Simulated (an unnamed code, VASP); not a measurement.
**One calculation of AgSb, two programs**

```
Ag Sb
1.0
     5.26043    0.00000    0.00000
     0.00000    3.41794    0.00000
     0.00000    0.00000    5.51782
Ag Sb
2 2
Cartesian
  1.3151 0.0000 4.6954
  3.9453 0.0000 0.8224
  3.9453 1.7090 3.8819
  1.3151 1.7090 1.6359
```

Alike in both runs: task single point; functional PBEsol; k mesh 8 × 12 × 8; occupations gaussian, width 0.1 eV; no spin polarisation.

|  | VASP | unnamed code |
| --- | --- | --- |
| version | VASP 6.6.1 | unnamed code |
| potentials or method | VASP PAW PBE potentials, release 64 (Ag, Sb) | scalar-relativistic, plane waves, PAW |
| plane-wave cutoff (eV) | 520 | 420 |
| valence electrons in the cell | 32 | 68 |

|  | VASP | unnamed code | unnamed code less VASP |
| --- | --- | --- | --- |
| gap on the k mesh at the Fermi level (eV) | none | none | - |
| pressure (GPa) | -7.1 | -7.1 | +0.04 |
| traceless stress, the component that is largest in VASP (GPa) | 0.79 | 0.79 | +0.004 |
| rms of the force components (eV/Å) | 0.081 | 0.080 | -0.0011 |

VASP's potentials were made for PBE, not for PBEsol. Atom by atom the forces differ by 0.001 eV/Å (rms over components). A gap of «none» marks a metal or a gap that the smearing closes. VASP's potentials hold 32 valence electrons a cell and the unnamed code's 68, so a difference there can come from the potentials and not from the codes.

Neither program's run includes spin-orbit coupling.

How long it took:

|  | VASP | unnamed code |
| --- | --- | --- |
| wall time | not given | 57 s |
| run on | 1 core | 1 thread |
| processor | Intel Xeon 6975P-C (Granite Rapids) | not recorded |
| launch command | `mpirun -np 1 vasp_std > vasp.out` | `dft run input.yaml --threads 1 --pin off --max-ram 1331MiB --backend cpu --events-out ev --progress --plain --runs-dir out` |

Each time is that of a single run on a host shared with other jobs, which can slow it. A run may also have computed things that aren't shown. The unnamed code was a development build. These times show the scale of the cost.
